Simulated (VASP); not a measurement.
HfB: relaxation of cell and atoms with PBE

The system is HfB.

```
Hf B
1.0
     3.49000    0.00000    0.00000
    -1.74500    3.02243    0.00000
     0.00000    0.00000    5.69917
Hf B
2 2
Direct
  0.33333 0.66667 0.00000
  0.66667 0.33333 0.50000
  0.33333 0.66667 0.37500
  0.66667 0.33333 0.87500
```

- Program: VASP 6.6.1
- Task: relaxation of cell and atoms
- Functional: PBE
- Potentials or basis: VASP PAW PBE potentials, release 64 (Hf_pv, B)
- Cutoff: 500 eV
- k mesh: 7 × 7 × 4
- Occupations: fermi-dirac, width 0.1 eV
- Spin: no spin polarisation
- Dipole correction: no
- Further INCAR settings: ALGO = Normal; EDIFF = 1e-07; IBRION = 2; EDIFFG = -0.03; NSW = 80; ISIF = 3

* Relaxed volume: 17.28 Å³/atom
* Relaxed cell: a = 4.088 Å, b = 4.088 Å, c = 4.776 Å, α = 90.00°, β = 90.00°, γ = 120.00°
* Space group after relaxing (to 0.1 Å): P6_3/mmc (No. 194)
* Energy gained by relaxing: 553.5 meV/atom
* Ionic steps: 29
* Pressure after relaxing: 0.0 GPa
* Band gap on the k mesh: zero (bands 13 and 14 overlap by 1.69 eV)

Forces in eV/Å, atoms in the order of the input:
```
Hf   0.000  0.000  0.003
Hf   0.000  0.000  0.003
B    0.000  0.000 -0.003
B    0.000  0.000 -0.003
```

Stress tensor (GPa, compression positive):
```
 0.13  0.00  0.00
 0.00  0.13  0.00
 0.00  0.00 -0.18
```

Step by step:
```tsv
step	energy change (eV)	largest force (eV/Å)	pressure (GPa)	volume (Å³)
1	0.0000	0.6265	26.61	60.12
2	-0.3198	0.0513	-13.20	84.54
3	-0.8925	0.2566	-0.91	72.28
4	-0.8928	0.2622	-0.53	72.02
5	-0.9632	0.5367	-0.68	71.93
6	-1.1272	1.5725	-0.16	71.36
7	-0.9054	4.3647	7.53	68.74
8	-1.1038	2.8871	2.48	70.42
9	-1.1097	2.8945	2.47	70.42
10	-1.1272	2.9174	2.45	70.43
11	-1.1612	2.9657	2.43	70.44
12	-1.2250	3.0587	2.47	70.42
13	-1.3235	3.1809	2.90	70.26
14	-1.1083	3.1017	7.47	69.41
15	-1.2884	3.3520	3.62	70.11
16	-1.2649	3.3292	4.78	69.84
17	-1.4074	2.8035	3.95	70.12
18	-1.5745	1.2006	2.96	70.93
19	-1.7137	1.0665	1.56	71.13
20	-1.9948	0.7518	-1.49	71.68
21	-2.1303	0.3513	-5.44	72.50
22	-2.1395	0.4152	-4.76	72.36
23	-2.1734	0.3594	-3.30	71.29
24	-2.2063	0.2391	0.00	69.14
25	-2.2068	0.2201	0.54	68.82
26	-2.2098	0.1667	0.39	68.90
27	-2.2137	0.0069	-0.05	69.14
28	-2.2137	0.0008	-0.07	69.14
29	-2.2139	0.0026	0.02	69.12
```

Final structure:
```xyz
4
Lattice="4.0880 0.0000 0.0000 -2.0440 3.5403 0.0000 0.0000 0.0000 4.7755" Properties=species:S:1:pos:R:3 pbc="T T T"
Hf    0.0000    2.3602    4.4769
Hf    2.0440    1.1801    2.0891
B     0.0000    2.3602    2.0895
B     2.0440    1.1801    4.4772
```

Levels at points of the mesh, in eV from the Fermi level:
```tsv
k point	band 9	band 10	band 11	band 12	band 13	band 14	band 15	band 16	band 17
(0.00, 0.00, 0.00)	-0.90	-0.90	-0.86	-0.86	-0.48	1.70	1.70	3.13	3.72
(0.00, 0.00, 0.50)	-1.42	-1.42	-1.42	-1.42	-1.38	-1.38	4.64	4.64	4.64
```

It took 6.1 min on 1 thread of Intel(R) Xeon(R) Processor (Emerald Rapids), with other jobs on the host, peak memory 0.2 GiB.

Caveat: a cell axis changed by over 15 % at a fixed basis, so the end point is rough; spin-orbit coupling is left out, which moves the levels of the heavy elements.
